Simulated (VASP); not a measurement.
A run of VASP 6.6.1 is set up as follows.

The input INCAR:

```
  PREC = Accurate
  ENCUT = 520
  EDIFF = 1E-6
  ISMEAR = 0
  SIGMA = 0.05
  LREAL = F
  LASPH = T
  NELM = 80
  ALGO = Normal
  ISIF = 2
  LWAVE = F
  LCHARG = F
  GGA = PE
  NBANDS = 45
```

Contents of KPOINTS:

```
regular mesh
0
Gamma
  6 6 6
```

Contents of POSCAR:

```
LiNbO3
1.0
    2.6724500000      1.5429397270      4.5984740720
   -2.6724500000      1.5429397270      4.5984740720
    0.0000000000     -3.0858794537      4.5984740721
Li Nb O
2 2 6
Direct
    0.2500000000      0.2500000000      0.2500000000
    0.7500000000      0.7500000000      0.7500000000
    0.0000000000      0.0000000000      0.0000000000
    0.5000000000      0.5000000000      0.5000000000
    0.1303353734      0.3696646266      0.7500000000
    0.7500000000      0.1303353734      0.3696646266
    0.3696646266      0.7500000000      0.1303353734
    0.8696646266      0.6303353734      0.2500000000
    0.2500000000      0.8696646266      0.6303353734
    0.6303353734      0.2500000000      0.8696646266
```

Potentials or basis: VASP PAW PBE potentials, release 64 (Li_sv, Nb_sv, O).

Run with:

```console
$ cat potpaw_PBE.64/Li_sv/POTCAR potpaw_PBE.64/Nb_sv/POTCAR potpaw_PBE.64/O/POTCAR > POTCAR
$ mpirun -np 1 vasp_std > vasp.out
```

What does it give for the largest force?

0.369 eV/Å.

What does it give for the band gap on the k mesh?

2.35 eV (least direct gap 2.43 eV).

Forces in eV/Å, atoms in the order of the input:
```
Li   0.000  0.000  0.000
Li   0.000  0.000  0.000
Nb   0.000  0.000  0.000
Nb   0.000  0.000  0.000
O    0.369  0.000  0.000
O   -0.185  0.320  0.000
O   -0.185 -0.320  0.000
O   -0.369  0.000  0.000
O    0.185 -0.320  0.000
O    0.185  0.320  0.000
```

 A k mesh can miss the band edges.

Time and hardware: the PBE single point behind this (10 atoms in its input) took 1.7 min of wall time on one MPI rank of Intel Xeon 6975P-C (Granite Rapids). The host was shared, so the time is rough.
